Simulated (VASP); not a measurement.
A run of VASP 6.6.1 is set up as follows.

The input INCAR:

```
PREC = Accurate
ENCUT = 400
EDIFF = 1E-6
ISMEAR = -1
SIGMA = 0.05
LREAL = False
LASPH = True
NELM = 120
ALGO = Normal
ISIF = 2
LWAVE = False
LCHARG = False
GGA = PS
NBANDS = 124
NELECT = 214.0
GGA_COMPAT = False
```

The input KPOINTS:

```
Automatic mesh
0
Gamma
  1 1 1
```

Contents of POSCAR:

```
Ag11Te8Au4
1.0
   -5.2826830000      5.2826830000      5.2826830000
    5.2826830000     -5.2826830000      5.2826830000
    5.2826830000      5.2826830000     -5.2826830000
Ag Te Au
11 8 4
Direct
    0.7143245203      0.7892296396      0.4187644801
    0.2756175224      0.5397636012      0.5149088068
    0.7936308122      0.8078754678      0.0760693004
    0.5292954357      0.2612024988      0.1840258066
    0.4388584361      0.1738226579      0.6778752388
    0.3253176464      0.4886153494      0.8017422208
    0.2572083163     -0.0957941258      0.7051341146
    0.1607611132      1.0680746886      0.2022362500
    0.5863024527      0.2593189862      0.4822265504
    0.8983597918      0.2756837766      0.2805392639
    0.1451061894      0.7185931846      0.8870965757
    0.5336587488     -0.1736522899      0.7846202394
    0.6299545136      0.4806743089      0.0203684378
    0.9772874882      1.1872944108      1.0322406247
   -0.1340701307      0.5342550367      0.4820372527
    0.3603188001     -0.0781610405      0.3144519556
    1.0816094776      0.6084218947      0.3006805443
    0.0483371802      1.0614492674      0.6519698418
    0.6265566191      0.5855831213      0.6264714351
    0.3457618032      0.4576367728      0.2401809838
   -0.0844173311      0.3199321254      0.5866999780
    0.0695669227      0.4196731093     -0.0691504677
    0.5798852591     -0.0174627173      0.1149983825
```

Potentials or basis: VASP PAW PBE potentials, release 64 (Ag, Te, Au).

Run with:

```bash
$ cat potpaw_PBE.64/Ag/POTCAR potpaw_PBE.64/Te/POTCAR potpaw_PBE.64/Au/POTCAR > POTCAR
$ mpirun -np 1 vasp_gam > vasp.out
```

**Question.** Estimate the largest force.

**Answer.** 3.218 eV/Å.

Forces on the atoms (eV/Å):
```
Ag  -0.135 -0.203 -0.433
Ag  -1.019 -0.129 -1.042
Ag   0.207 -0.218  0.649
Ag  -0.277 -1.133  0.569
Ag   0.302 -0.350  0.578
Ag   0.090  0.271 -0.433
Ag   0.017 -0.031 -0.601
Ag  -0.382  0.178  0.127
Ag   0.577  0.004 -0.593
Ag  -0.223 -0.086  0.165
Ag  -0.030  0.289 -0.037
Te   3.008  0.790  0.825
Te  -0.225 -0.355 -1.151
Te  -1.795  0.306 -1.271
Te   1.125 -0.527  1.346
Te  -0.837 -0.523 -0.436
Te   0.989 -0.653  0.734
Te  -0.339 -0.151  0.809
Te  -1.166 -0.070  0.297
Au  -0.168  0.279  0.224
Au  -0.349  2.258 -0.204
Au   0.377  0.018  0.869
Au   0.253  0.036 -0.993
```

Caveat: the k points lie up to 0.84 Å⁻¹ apart, too coarse for converged energies, forces and pressures; the cell carries a net charge on a neutralising background, which shifts energy and pressure; the PAW data sets were made with another functional, which shifts forces and pressure a little.

The PBEsol single point behind this (23 atoms in its input) took 1.8 min (wall time) on one MPI rank of Intel Xeon (Emerald Rapids). The host was shared with other jobs.
